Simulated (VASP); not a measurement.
# KF (Fm-3m) in VASP: notebook

KF is run at these levels: HSE06, PBE0; tasks: single point.

Everything below comes from runs of VASP 6.6.1. Logs are shortened: lines on timing, memory, paths and dates and some standing lists are left out, and cuts for length are marked.

## Step 1: The cell of the first run

The structure is cubic, space group Fm-3m (No. 225). The conventional cell has a = 5.318 Å, b = 5.318 Å, c = 5.318 Å, α = 90.00°, β = 90.00°, γ = 90.00°. Within 3.5 Å of K (site symmetry m-3m) lie 6 F at 2.66 Å. F (site symmetry m-3m) has 6 K at 2.66 Å within 3.5 Å.

## Step 2: Single point, HSE06

The input, POSCAR:

```
KF
1.0
    0.0000000000      2.6589605677      2.6589605677
    2.6589605677      0.0000000000      2.6589605677
    2.6589605677      2.6589605677      0.0000000000
K F
1 1
Direct
    0.0000000000      0.0000000000      0.0000000000
    0.5000000000      0.5000000000      0.5000000000
```

The input, INCAR.step1:

```
SYSTEM = KF
ALGO     = Normal         ! electronic algorithm
EDIFF    = 1E-5           ! SCF threshold, eV
ENCUT    = 520            ! plane-wave cutoff, eV
GGA      = PE             ! functional
ISIF     = 2              ! what is computed and relaxed
ISMEAR   = 0              ! smearing method
LASPH    = .True.         ! aspherical terms in the spheres
LCHARG   = .False.        ! write CHGCAR
LREAL    = .False.        ! projectors in reciprocal space
LWAVE    = .True.         ! write WAVECAR
NBANDS   = 15             ! bands
NELM     = 80             ! most SCF steps
PREC     = Accurate       ! precision mode
SIGMA    = 0.01           ! smearing width, eV
```

The input, INCAR.step2:

```
SYSTEM = KF
ALGO     = Normal         ! electronic algorithm
EDIFF    = 1E-6           ! SCF threshold, eV
ENCUT    = 520            ! plane-wave cutoff, eV
GGA      = PE             ! functional
HFSCREEN = 0.2079         ! screening, 1/A
ISIF     = 2              ! what is computed and relaxed
ISMEAR   = 0              ! smearing method
ISTART   = 1            
LASPH    = .True.         ! aspherical terms in the spheres
LCHARG   = .False.        ! write CHGCAR
LHFCALC  = .True.         ! exact exchange
LREAL    = .False.        ! projectors in reciprocal space
LWAVE    = .False.        ! write WAVECAR
NBANDS   = 15             ! bands
NELM     = 80             ! most SCF steps
PREC     = Accurate       ! precision mode
PRECFOCK = Normal       
SIGMA    = 0.01           ! smearing width, eV
```

The input, KPOINTS:

```
k-points
0
Gamma
  6 6 6
  0 0 0
```

Potentials or basis: VASP PAW PBE potentials, release 64 (K_sv, F).

The run is started by

```
$ cat potpaw_PBE.64/K_sv/POTCAR potpaw_PBE.64/F/POTCAR > POTCAR
$ cp INCAR.step1 INCAR
$ mpirun -np 1 vasp_std > vasp.out
$ cp INCAR.step2 INCAR
$ mpirun -np 1 vasp_std > vasp.out
```

OUTCAR:

```text
SYSTEM = KF
   EDIFF = 1E-6
   ENCUT = 520
   GGA = PE
   HFSCREEN = 0.2079
   ISIF = 2
   ISMEAR = 0
   ISTART = 1
   LASPH = .True.
   LHFCALC = .True.
   LREAL = .False.
   NELM = 80
   PREC = Accurate
   PRECFOCK = Normal

 ion  position               nearest neighbor table
   1  0.000  0.000  0.000-   2 2.66   2 2.66   2 2.66   2 2.66   2 2.66   2 2.66
   2  0.500  0.500  0.500-   1 2.66   1 2.66   1 2.66   1 2.66   1 2.66   1 2.66

  LATTYP: Found a face centered cubic cell.
 ALAT       =     5.3179211354

  Lattice vectors:

 A1 = (   0.0000000000,   2.6589605677,   2.6589605677)
 A2 = (   2.6589605677,   0.0000000000,   2.6589605677)
 A3 = (   2.6589605677,   2.6589605677,   0.0000000000)

Analysis of symmetry for initial positions (statically):
=====================================================================
 Subroutine PRICEL returns:
 Original cell was already a primitive cell.

 Routine SETGRP: Setting up the symmetry group for a
 face centered cubic supercell.

 Subroutine GETGRP returns: Found 48 space group operations
 (whereof 48 operations were pure point group operations)
 out of a pool of 48 trial point group operations.

The static configuration has the point symmetry O_h .

Analysis of symmetry for dynamics (positions and initial velocities):
=====================================================================
 Subroutine PRICEL returns:
 Original cell was already a primitive cell.

 Routine SETGRP: Setting up the symmetry group for a
 face centered cubic supercell.

 Subroutine GETGRP returns: Found 48 space group operations
 (whereof 48 operations were pure point group operations)
 out of a pool of 48 trial point group operations.

The dynamic configuration has the point symmetry O_h .

 Subroutine INISYM returns: Found 48 space group operations
 (whereof 48 operations are pure point group operations),
 and found     1 'primitive' translations

----------------------------------------------------------------------------------------

                                     Primitive cell

  volume of cell :      37.5981

  direct lattice vectors                    reciprocal lattice vectors
     0.000000000  2.658960568  2.658960568    -0.188043405  0.188043405  0.188043405
     2.658960568  0.000000000  2.658960568     0.188043405 -0.188043405  0.188043405
     2.658960568  2.658960568  0.000000000     0.188043405  0.188043405 -0.188043405

  length of vectors
     3.760338097  3.760338097  3.760338097     0.325700732  0.325700732  0.325700732
[... 91 lines left out ...]
     AMIX     =   0.40;   BMIX     =  1.00
     AMIX_MAG =   1.60;   BMIX_MAG =  1.00
  volume/ion in A,a.u.               =      18.80       126.86
  Fermi-wavevector in a.u.,A,eV,Ry     =   1.231382  2.326975 20.630548  1.516303
  Thomas-Fermi vector in A             =   2.366194
   LORBIT       =      0    0 simple, 1 ext, 2 COOP (PROOUT), +10 PAW based schemes
   GGA     = PE    functional components
   LHFCALC =     T    Hartree Fock is set to
   PRECFOCK=normal    Normal, Fast or Accurate (Low or Medium for compatibility)
   ENCUT4O =  -1.0   cutoff for four orbital integrals eV
   NKREDX  =     1    reduce k-point grid by
   NKREDY  =     1    reduce k-point grid by
   NKREDZ  =     1    reduce k-point grid by
   AEXX    =    0.2500 exact exchange contribution
   HFSCREEN=    0.2079 screening length (either q_TF or 0.3 A-1)
   HFSCREENC=   0.2079 screening length for correlation (either q_TF or 0.3 A-1)
   ENCUTFOCK=  -1.0 apply spherical cutoff to Coloumb kernel
   IVDW    =     0    specifies the selected vdW correction
   LEPSILON=     F    determine dielectric tensor
   LRPA    =     F    only Hartree local field effects (RPA)
 non-spin polarized calculation
 Gauss-broadening in eV      SIGMA  =   0.01
  energy-cutoff  :      520.00
  volume of cell :       37.60
 maximum number of plane-waves:      1020
  NGX = 24; NGY = 24; NGZ = 24

 number of electron      16.0000010 magnetization

 Free energy of the ion-electron system (eV)
  ---------------------------------------------------
  ext. energy  EPLUGINS =         0.00000000
  ---------------------------------------------------
  free energy    TOTEN  =        -9.96183382 eV

  energy without entropy =       -9.96183382  energy(sigma->0) =       -9.96183382

 E-fermi :  -4.2246     XC(G=0):  -6.9936

 val. band max:       -4.3556389718   @ k =   0.0000   0.0000   0.0000
 cond. band min:       3.8883484168   @ k =   0.0000   0.0000   0.0000
 fundamental gap:      8.2439873886
 Fermi energy:        -4.2246019177

 k-point     1 :       0.0000    0.0000    0.0000
  band No.  band energies     occupation
      1     -31.9569      2.00000
      2     -24.5628      2.00000
      3     -13.8376      2.00000
      4     -13.8376      2.00000
      5     -13.8376      2.00000
      6      -4.3556      2.00000
      7      -4.3556      2.00000
      8      -4.3556      2.00000
      9       3.8883      0.00000
     10       8.7004      0.00000
     11       8.7004      0.00000
     12       8.7004      0.00000
     13      10.5594      0.00000
     14      10.5594      0.00000
[... 257 lines left out ...]
      2     -24.6068      2.00000
      3     -14.3540      2.00000
      4     -14.1653      2.00000
      5     -13.9604      2.00000
      6      -4.6861      2.00000
      7      -4.5306      2.00000
      8      -4.4626      2.00000
      9       6.7591      0.00000
     10       8.5202      0.00000
     11       9.0493      0.00000
     12      11.8473      0.00000
     13      12.6652      0.00000
     14      13.2695      0.00000
     15      13.6532      0.00000

------------------------ aborting loop because EDIFF is reached ----------------------------------------

  FORCE on cell =-STRESS in cart. coord.  units (eV):
  Direction    XX          YY          ZZ          XY          YZ          ZX
  --------------------------------------------------------------------------------------
  -------------------------------------------------------------------------------------
  Total        0.2585864      0.2585864      0.2585864      0.0000000     -0.0000000      0.0000000
  in kB       11.0192119     11.0192119     11.0192119      0.0000000     -0.0000000      0.0000000
  external PRESSURE =      11.0192119 kB  Pullay stress =       0.0000000 kB

 VOLUME and BASIS-vectors are now :
 -----------------------------------------------------------------------------
  energy-cutoff  :      520.00
  volume of cell :       37.60
      direct lattice vectors                 reciprocal lattice vectors
     0.000000000  2.658960568  2.658960568    -0.188043405  0.188043405  0.188043405
     2.658960568  0.000000000  2.658960568     0.188043405 -0.188043405  0.188043405
     2.658960568  2.658960568  0.000000000     0.188043405  0.188043405 -0.188043405

 POSITION                                       TOTAL-FORCE (eV/Angst)
 -----------------------------------------------------------------------------------
      0.00000      0.00000      0.00000        -0.000000      0.000000     -0.000000
      2.65896      2.65896      2.65896         0.000000     -0.000000      0.000000
 -----------------------------------------------------------------------------------
    total drift:                               -0.000000     -0.000000     -0.000000

  FREE ENERGIE OF THE ION-ELECTRON SYSTEM (eV)
  ---------------------------------------------------
  free  energy   TOTEN  =        -9.9618338216 eV

  energy  without entropy=       -9.9618338216  energy(sigma->0) =       -9.96183382
```

OSZICAR.step1:

```text
N       E                     dE             d eps       ncg     rms          rms(c)
DAV:   1     0.106505380925E+03    0.10651E+03   -0.81300E+03   480   0.103E+03
DAV:   2    -0.526838817213E+01   -0.11177E+03   -0.10377E+03   641   0.282E+02
DAV:   3    -0.944567048342E+01   -0.41773E+01   -0.41625E+01   614   0.480E+01
DAV:   4    -0.954252366338E+01   -0.96853E-01   -0.96842E-01   697   0.701E+00
DAV:   5    -0.954317696278E+01   -0.65330E-03   -0.65330E-03   601   0.593E-01    0.635E+00
DAV:   6    -0.831346217013E+01    0.12297E+01   -0.34955E+00   508   0.149E+01    0.410E+00
DAV:   7    -0.828505493282E+01    0.28407E-01   -0.66212E-02   585   0.222E+00    0.231E+00
DAV:   8    -0.828137981835E+01    0.36751E-02   -0.50432E-02   515   0.223E+00    0.192E-01
DAV:   9    -0.828290871494E+01   -0.15289E-02   -0.37978E-03   620   0.513E-01    0.124E-01
DAV:  10    -0.828346124879E+01   -0.55253E-03   -0.45801E-04   515   0.186E-01    0.608E-02
DAV:  11    -0.828358951719E+01   -0.12827E-03   -0.12836E-04   508   0.950E-02    0.198E-02
DAV:  12    -0.828358851079E+01    0.10064E-05   -0.11881E-05   551   0.354E-02
   1 F= -.82835885E+01 E0= -.82835885E+01  d E =-.195779E-70
```

Wall time 41 min (1 thread of Intel Xeon Platinum 8259CL at 2.50GHz (Skylake/Cascade Lake), shared host); peak memory 0.28 GiB.

Results:

| Property | Result |
| --- | --- |
| Free energy | -9.9618 eV |
| Pressure | 1.1 GPa |
| Band gap on the k mesh | 8.24 eV |

Caveat: the PAW data sets were made with another functional, which shifts forces and pressure a little.

## Step 3: Single point, PBE0

POSCAR is that of step 2.

The input, INCAR.step1:

```
SYSTEM = KF
ALGO = Normal
EDIFF = 1E-5
ENCUT = 520
GGA = PE
ISIF = 2
ISMEAR = 0
LASPH = .TRUE.
LREAL = .FALSE.
LWAVE = .TRUE.
NBANDS = 15
NELM = 60
PREC = Accurate
SIGMA = 0.01
```

The input, INCAR.step2:

```
SYSTEM = KF
AEXX = 0.25
ALGO = Normal
EDIFF = 1E-7
ENCUT = 520
GGA = PE
ISIF = 2
ISMEAR = 0
ISTART = 1
LASPH = .TRUE.
LCHARG = .TRUE.
LELF = .TRUE.
LHFCALC = .TRUE.
LREAL = .FALSE.
LVHAR = .TRUE.
LWAVE = .FALSE.
NBANDS = 15
NELM = 60
PREC = Accurate
PRECFOCK = Normal
SIGMA = 0.01
```

The input, KPOINTS:

```
k-points
0
G
  6 6 6
  0 0 0
```

Potentials or basis: VASP PAW PBE potentials, release 64 (K_sv, F).

The run is started by

```
$ cat potpaw_PBE.64/K_sv/POTCAR potpaw_PBE.64/F/POTCAR > POTCAR
$ cp INCAR.step1 INCAR
$ mpirun -np 1 vasp_std > vasp.out
$ cp INCAR.step2 INCAR
$ mpirun -np 1 vasp_std > vasp.out
```

It took 43 min on 1 thread of Intel Xeon Platinum 8259CL at 2.50GHz (Skylake/Cascade Lake), shared host; peak memory 0.18 GiB.

The run converged. Its results:

```yaml
Free_energy: -10.4834 eV
Pressure: 1.0 GPa
Band_gap_on_the_k_mesh: 9.02 eV
```

Levels at points of the mesh, in eV from the valence-band top:
| k point | band 4 | band 5 | band 6 | band 7 | band 8 | band 9 | band 10 | band 11 | band 12 | band 13 |
| --- | --- | --- | --- | --- | --- | --- | --- | --- | --- | --- |
| (0.00, 0.00, 0.00) | -9.48 | -9.48 | 0.00 | 0.00 | 0.00 | 9.02 | 13.86 | 13.86 | 13.86 | 15.72 |
| (0.50, 0.00, 0.00) | -9.52 | -9.52 | -0.81 | -0.37 | -0.37 | 12.07 | 13.57 | 15.43 | 15.43 | 17.93 |
| (0.50, 0.50, 0.00) | -9.72 | -9.72 | -0.19 | -0.05 | -0.05 | 11.12 | 13.51 | 14.84 | 17.14 | 17.83 |

Caveat: the PAW data sets were made with another functional, which shifts forces and pressure a little.
